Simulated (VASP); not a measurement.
# Si16C15 (a cell with a defect) in VASP: single point with PBE

Aim: the single point of Si16C15 (a cell with a defect) with PBE.

Everything below comes from runs of VASP 6.6.1. Logs are shortened: lines on timing, memory, paths and dates and some standing lists are left out, and cuts for length are marked.

**1. The cell of the first run**

The cell holds a defect, 31 atoms: a = 6.188 Å, b = 6.188 Å, c = 10.129 Å, α = 90.00°, β = 90.00°, γ = 120.00°.

**2. Single point, PBE, collinear spin**

Contents of INCAR:

```
SYSTEM = Si16C15
PREC = Accurate
ENCUT = 520
EDIFF = 1E-6
ISMEAR = -1
SIGMA = 0.01
LREAL = Auto
LASPH = .True.
NELM = 200
ALGO = Normal
ISIF = 2
LWAVE = .False.
LCHARG = .True.
ISPIN = 2
MAGMOM = 0 0.01 0 0 0 0.01 0 0 0 0.02 0 0 0 0.01 0.1 0.01 0.02 0.01 0 0.02 0.03 0 0 0.02 0.01 0.01 0.01 0.02 0.04 0.01 0
LORBIT = 11
NUPDOWN = 1.0
GGA = PE
LELF = .True.
LVHAR = .True.
NELECT = 123.0
NBANDS = 87
GGA_COMPAT = .False.
```

Contents of KPOINTS:

```
Automatic mesh
0
Gamma
  1 1 1
  0 0 0
```

Contents of POSCAR:

```
Si16C15
1.0
    6.1879230256      0.0000000581      0.0000000000
   -3.0939615631      5.3588985078      0.0000000000
    0.0000000000      0.0000000000     10.1287833594
Si C
16 15
Direct
    0.3342892894      0.1675382983      0.9369412434
    0.1530788798      0.3218663469      0.4368212512
   -0.0001513206      0.0002721623      0.6865476136
   -0.0024629577     -0.0016289125      0.1867632986
    0.3337593016      0.6645814748      0.9369698803
    0.1636020630      0.8345192308      0.4361385932
   -0.0015044358      0.4979035836      0.6882390520
    0.0000950199      0.5017455119      0.1865461862
    0.8334360215      0.1653180248      0.9369602296
    0.6730557077      0.3251608243      0.4338033789
    0.5014172339      0.0007463742      0.6882503069
    0.4954996433     -0.0022653394      0.1867942482
    0.8324233662      0.6657624591      0.9364933858
    0.6733714396      0.8410822097      0.4396287084
    0.5006562685      0.5034489729      0.6848689189
    0.4968836750      0.4993167150      0.1870609064
    0.3362159855      0.1685470724      0.7458117620
    0.1636372897      0.3327321558      0.2508655952
   -0.0013230455     -0.0011255464      0.5008897974
   -0.0002770669     -0.0000556665     -0.0003863400
    0.3326645816      0.6647456099      0.7471514658
    0.1634883174      0.8338999234      0.2500445339
    0.0009740143      0.5035667438      0.5022022005
   -0.0012970032      0.4996939236     -0.0008590117
    0.8342742924      0.1649244348      0.7494481671
    0.6644536116      0.3349440682      0.2500550775
    0.4948818415     -0.0023355200      0.5021881922
    0.4990829402     -0.0010614547     -0.0005506707
    0.8340341941      0.6664278902      0.7470319881
    0.6617662727      0.8307604906      0.2517825174
    0.4995305796      0.4998570665      0.0004029516
```

Potentials or basis: VASP PAW PBE potentials, release 64 (Si, C).

The run is started by

```console
> cat potpaw_PBE.64/Si/POTCAR potpaw_PBE.64/C/POTCAR > POTCAR
> mpirun -np 1 vasp_gam > vasp.out
```

OUTCAR:

```text
SYSTEM = Si16C15
   PREC = Accurate
   ENCUT = 520
   EDIFF = 1E-6
   ISMEAR = -1
   LREAL = Auto
   LASPH = .True.
   NELM = 200
   ISIF = 2
   ISPIN = 2
   LORBIT = 11
   NUPDOWN = 1.0
   GGA = PE
   NELECT = 123.0

 ion  position               nearest neighbor table
   1  0.334  0.168  0.937-  31 1.89  28 1.90  20 1.90  17 1.94   5 3.08  13 3.08  11 3.09  12 3.09
                             9 3.09  16 3.10   9 3.10  13 3.11   3 3.11   4 3.11   5 3.11  15 3.12
   2  0.153  0.322  0.437-  19 1.85  18 1.88  23 1.91  14 2.97  10 2.98   6 3.05   3 3.06   4 3.07
                             8 3.10   7 3.10  15 3.13  16 3.13   6 3.14
   3  1.000  0.000  0.687-  19 1.88  25 1.88  29 1.89  17 1.90  14 3.05   2 3.06  15 3.08   7 3.08
                            11 3.09   6 3.09   9 3.10  13 3.10  11 3.10   7 3.10   1 3.11  15 3.11
   4  0.998  0.998  0.187-  22 1.88  20 1.90  18 1.91  30 1.92   2 3.07   8 3.08   6 3.08  12 3.08
                             9 3.09  16 3.09  16 3.09  14 3.09  13 3.10  12 3.10   8 3.11   1 3.11
   5  0.334  0.665  0.937-  31 1.88  28 1.90  24 1.90  21 1.92   1 3.08  13 3.08  16 3.08   9 3.09
                             7 3.09   9 3.10   8 3.10  12 3.10  11 3.10  15 3.10  13 3.11   1 3.11
   6  0.164  0.835  0.436-  19 1.88  22 1.88  23 1.90  27 1.90   2 3.05  14 3.05   4 3.08  12 3.09
                             3 3.09   8 3.09  10 3.10  10 3.10   7 3.13  11 3.13  14 3.13   2 3.14
   7  0.998  0.498  0.688-  29 1.88  23 1.88  21 1.89  25 1.89  11 3.08   3 3.08   9 3.09  13 3.09
                            15 3.09   5 3.09  15 3.10   2 3.10   3 3.10  11 3.11  10 3.11   6 3.13
   8  0.000  0.502  0.187-  22 1.89  18 1.90  24 1.90  26 1.91  10 3.06  12 3.07   4 3.08  16 3.08
                             6 3.09  13 3.09   5 3.10   2 3.10   9 3.11  16 3.11   4 3.11  12 3.12
   9  0.833  0.165  0.937-  20 1.89  25 1.90  24 1.90  28 1.90  11 3.08   7 3.09  13 3.09   4 3.09
                             1 3.09   5 3.09   5 3.10   1 3.10   3 3.10  13 3.10   8 3.11  12 3.11
  10  0.673  0.325  0.434-  26 1.86  27 1.89  23 1.89   2 2.98  14 3.00  12 3.06   8 3.06   6 3.10
                             6 3.10  11 3.11   7 3.11  16 3.13
  11  0.501  0.001  0.688-  17 1.88  27 1.88  25 1.89  21 1.90  15 3.08   7 3.08  14 3.08   9 3.08
                             3 3.09   1 3.09   5 3.10   3 3.10  10 3.11   7 3.11  15 3.11   6 3.13
  12  0.495  0.998  0.187-  22 1.89  28 1.90  30 1.90  26 1.92  10 3.06   8 3.07   4 3.08  16 3.09
                             6 3.09   1 3.09   5 3.10  16 3.10   4 3.10   9 3.11   8 3.12  14 3.13
  13  0.832  0.666  0.936-  24 1.89  31 1.90  20 1.90  29 1.92   5 3.08   1 3.08   7 3.09   9 3.09
                             8 3.09   4 3.10   9 3.10   3 3.10   1 3.11   5 3.11  15 3.11  16 3.11
  14  0.673  0.841  0.440-  19 1.85  30 1.90  27 1.91   2 2.97  10 3.00   3 3.05   6 3.05  15 3.07
                            11 3.08   4 3.09  12 3.13   6 3.13  16 3.15
  15  0.501  0.503  0.685-  21 1.87  29 1.89  17 1.90  14 3.07  11 3.08   3 3.08   7 3.09   7 3.10
                             5 3.10   3 3.11  13 3.11  11 3.11   1 3.12   2 3.13
  16  0.497  0.499  0.187-  26 1.89  31 1.89  30 1.89  18 1.90   8 3.08   5 3.08  12 3.09   4 3.09
                             4 3.09   1 3.10  12 3.10   8 3.11  13 3.11  10 3.13   2 3.13  14 3.15
  17  0.336  0.169  0.746-  11 1.88  15 1.90   3 1.90   1 1.94
  18  0.164  0.333  0.251-   2 1.88   8 1.90  16 1.90   4 1.91
  19  0.999  0.999  0.501-   2 1.85  14 1.85   3 1.88   6 1.88
  20  1.000  1.000  1.000-   9 1.89   4 1.90  13 1.90   1 1.90
  21  0.333  0.665  0.747-  15 1.87   7 1.89  11 1.90   5 1.92
  22  0.163  0.834  0.250-   4 1.88   6 1.88  12 1.89   8 1.89
  23  0.001  0.504  0.502-   7 1.88  10 1.89   6 1.90   2 1.91
  24  0.999  0.500  0.999-  13 1.89   8 1.90   9 1.90   5 1.90
  25  0.834  0.165  0.749-   3 1.88  11 1.89   7 1.89   9 1.90
  26  0.664  0.335  0.250-  10 1.86  16 1.89   8 1.91  12 1.92
  27  0.495  0.998  0.502-  11 1.88  10 1.89   6 1.90  14 1.91
  28  0.499  0.999  0.999-   1 1.90  12 1.90   9 1.90   5 1.90
  29  0.834  0.666  0.747-   7 1.88   3 1.89  15 1.89  13 1.92
  30  0.662  0.831  0.252-  16 1.89  12 1.90  14 1.90   4 1.92
  31  0.500  0.500  0.000-   5 1.88  16 1.89   1 1.89  13 1.90

  LATTYP: Found a hexagonal cell.
 ALAT       =     6.1879230256
 C/A-ratio  =     1.6368631797

  Lattice vectors:

 A1 = (   6.1879230256,   0.0000000581,   0.0000000000)
 A2 = (  -3.0939615631,   5.3588985078,   0.0000000000)
 A3 = (   0.0000000000,   0.0000000000,  10.1287833594)

Analysis of symmetry for initial positions (statically):
=====================================================================
 Subroutine PRICEL returns:
 Original cell was already a primitive cell.

 Routine SETGRP: Setting up the symmetry group for a
 hexagonal supercell.

 Subroutine GETGRP returns: Found  1 space group operations
 (whereof  1 operations were pure point group operations)
 out of a pool of 24 trial point group operations.

The static configuration has the point symmetry C_1 .

Analysis of symmetry for dynamics (positions and initial velocities):
=====================================================================
 Subroutine PRICEL returns:
 Original cell was already a primitive cell.

 Routine SETGRP: Setting up the symmetry group for a
 hexagonal supercell.

[... 157 lines left out ...]
   NFREE  =      0    steps in history (QN), initial steepest desc. (CG)
   ISIF   =      2    stress and relaxation
   ISYM   =      2    0-nonsym 1-usesym 2-fastsym
   POTIM  = 0.5000    time-step for ionic-motion
   TEBEG  =    0.0;   TEEND  =   0.0 temperature during run
   PSTRESS=    0.0 pullay stress
   NELECT =     123.0000    total number of electrons
   NUPDOWN=       1.0000    fix difference up-down
   EMIN   =  10.00;   EMAX   =-10.00  energy-range for DOS
   EFERMI =   0.00;   METHOD = LEGACY
   ISMEAR =    -1;   SIGMA  =   0.01  broadening in eV -4-tet -1-fermi 0-gaus
   EFERMI_NEDOS =   21; number of points for ismear=-14 and -15
   IALGO  =     38    algorithm
   IMIX   =      4    mixing-type and parameters
     AMIX     =   0.40;   BMIX     =  1.00
     AMIX_MAG =   1.60;   BMIX_MAG =  1.00
  volume/ion in A,a.u.               =      10.83        73.12
  Fermi-wavevector in a.u.,A,eV,Ry     =   1.171253  2.213347 18.664922  1.371833
  Thomas-Fermi vector in A             =   2.307699
   LORBIT       =     11    0 simple, 1 ext, 2 COOP (PROOUT), +10 PAW based schemes
   GGA     = PE    functional components
   LHFCALC =     F    Hartree Fock is set to
   AEXX    =    0.0000 exact exchange contribution
   IVDW    =     0    specifies the selected vdW correction
   LEPSILON=     F    determine dielectric tensor
   LRPA    =     F    only Hartree local field effects (RPA)
 spin polarized calculation
  energy-cutoff  :      520.00
  volume of cell :      335.88
 maximum number of plane-waves:      4519
 NGX is ok and might be reduce to    48

 number of electron     123.0000002 magnetization       0.9999823

 Free energy of the ion-electron system (eV)
  ---------------------------------------------------
  ext. energy  EPLUGINS =         0.00000000
  ---------------------------------------------------
  free energy    TOTEN  =      -220.10086063 eV

  energy without entropy =     -220.10085959  energy(sigma->0) =     -220.10086011

 E-fermi :   8.4391     XC(G=0): -11.0918

 val. band max:        9.7559156741   @ k =   0.0000   0.0000   0.0000
 cond. band min:      10.0052304716   @ k =   0.0000   0.0000   0.0000
 fundamental gap:      0.2493147975
 Fermi energy:         9.8805731237

 spin component 1

 k-point     1 :       0.0000    0.0000    0.0000
  band No.  band energies     occupation
      1      -7.3380      1.00000
      2      -6.1707      1.00000
      3      -6.0829      1.00000
      4      -4.3583      1.00000
      5      -4.1778      1.00000
      6      -3.8673      1.00000
[... 65 lines left out ...]
     72      12.1656      0.00000
     73      12.1910      0.00000
 Fermi energy:         8.4390578598

 spin component 2

 k-point     1 :       0.0000    0.0000    0.0000
  band No.  band energies     occupation
      1      -7.3033      1.00000
      2      -6.1436      1.00000
      3      -6.0515      1.00000
      4      -4.3398      1.00000
      5      -4.1582      1.00000
      6      -3.8346      1.00000
[... 65 lines left out ...]
     72      12.2167      0.00000
     73      12.2194      0.00000
 [bands above 73 left out]

------------------------ aborting loop because EDIFF is reached ----------------------------------------

  FORCE on cell =-STRESS in cart. coord.  units (eV):
  Direction    XX          YY          ZZ          XY          YZ          ZX
  --------------------------------------------------------------------------------------
  -------------------------------------------------------------------------------------
  Total        2.0082286      0.1322947    -18.6733921      0.2640049      0.9462537     -0.0344202
  in kB        9.5795697      0.6310669    -89.0750512      1.2593453      4.5137808     -0.1641900
  external PRESSURE =     -26.2881382 kB  Pullay stress =       0.0000000 kB

 VOLUME and BASIS-vectors are now :
 -----------------------------------------------------------------------------
  energy-cutoff  :      520.00
  volume of cell :      335.88
      direct lattice vectors                 reciprocal lattice vectors
     6.187923026  0.000000058  0.000000000     0.161605112  0.093302757  0.000000000
    -3.093961563  5.358898508  0.000000000    -0.000000002  0.186605511  0.000000000
     0.000000000  0.000000000 10.128783359     0.000000000  0.000000000  0.098728541

 POSITION                                       TOTAL-FORCE (eV/Angst)
 -----------------------------------------------------------------------------------
      1.55020      0.89782      9.49007        -0.109255     -0.088544      0.244813
     -0.04860      1.72485      4.42447        -1.481070      0.340010     -1.430533
      6.18614      0.00146      6.95389         0.379212     -0.130900      1.477594
      3.08376      5.35017      1.89168        -0.110499     -0.013948      0.163584
      0.00909      3.56142      9.49036        -0.299343      0.115583      0.258133
     -1.56961      4.47210      4.41755         0.379325     -0.329731      0.099882
[... 23 lines left out ...]
      1.52462      4.45196      2.55025         0.174349      0.094628     -0.205021
      1.54452      2.67868      0.00408         0.049979     -0.061583     -0.190176
 -----------------------------------------------------------------------------------
    total drift:                                0.039945      0.008544      0.002830

  FREE ENERGIE OF THE ION-ELECTRON SYSTEM (eV)
  ---------------------------------------------------
  free  energy   TOTEN  =      -220.1008606283 eV

  energy  without entropy=     -220.1008595897  energy(sigma->0) =     -220.10086011

 total charge

# of ion       s       p       d       tot
------------------------------------------
    1        0.666   0.962   0.000   1.628
    2        0.720   0.900   0.000   1.621
    3        0.664   0.976   0.000   1.640
    4        0.665   0.963   0.000   1.629
    5        0.666   0.967   0.000   1.633
    6        0.676   0.976   0.000   1.653
[... 23 lines left out ...]
   30        0.785   1.754   0.000   2.540
   31        0.777   1.788   0.000   2.565
--------------------------------------------------
tot         22.684  41.725   0.000  64.409

 magnetization (x)

# of ion       s       p       d       tot
------------------------------------------
    1        0.000   0.004   0.000   0.005
    2        0.004   0.020   0.000   0.024
    3        0.003  -0.001   0.000   0.002
    4        0.000   0.002   0.000   0.002
    5        0.000   0.005   0.000   0.005
    6        0.012   0.008   0.000   0.020
[... 23 lines left out ...]
   30        0.001   0.008   0.000   0.008
   31       -0.000   0.000   0.000  -0.000
--------------------------------------------------
tot          0.123   0.311   0.000   0.434
```

Wall time 2.9 min (1 thread of Intel Xeon 8481C, shared host); peak memory 0.53 GiB.

Results:

```yaml
Free_energy: -220.1009 eV
Largest_force: 2.087 eV/Å
Net_moment: 1.00 μB per cell
Site_moments: Si +0.01, +0.02, +0.00, +0.17 (each value once); C +0.02, +0.01, +0.00, +0.03, -0.00 (each value once) μB
Valence_electrons_inside_the_program's_atomic_spheres: Si 1.63, 1.62, 1.64, 1.65, 1.60 (each value once); C 2.54, 2.55, 2.57, 2.56, 2.52, 2.53 (each value once)
```

Forces on the atoms (eV/Å):
```
Si  -0.109 -0.089  0.245
Si  -1.481  0.340 -1.431
Si   0.379 -0.131  1.478
Si  -0.110 -0.014  0.164
Si  -0.299  0.116  0.258
Si   0.379 -0.330  0.100
Si   0.082  0.272  1.057
Si  -0.232 -0.027  0.194
Si  -0.118  0.061  0.556
Si   1.059 -0.417 -0.863
Si  -0.164 -0.225  0.999
Si   0.032  0.157  0.232
Si   0.034  0.130  0.353
Si  -0.843  0.925 -1.569
Si   0.288 -0.044  1.831
Si   0.049  0.054  0.114
C   -0.302 -0.096 -0.227
C    0.179 -0.129 -0.300
C    0.755 -0.510  0.223
C   -0.086  0.017 -0.316
C   -0.383  0.261 -0.168
C    0.146 -0.009 -0.279
C    0.063  0.115 -0.228
C    0.183 -0.208 -0.214
C   -0.155  0.047 -0.664
C    0.191 -0.314 -0.392
C   -0.083 -0.217 -0.171
C    0.220  0.046 -0.376
C    0.102  0.186 -0.211
C    0.174  0.095 -0.205
C    0.050 -0.062 -0.190
```

Caveat: the k points lie up to 1.17 Å⁻¹ apart, too coarse for converged energies, forces and pressures; the cell carries a net charge on a neutralising background, which shifts energy and pressure; the cell is charged against a uniform background, so pressure and absolute levels hang on convention; the total moment is fixed, so each spin has its own Fermi level and the state may be an excited one.
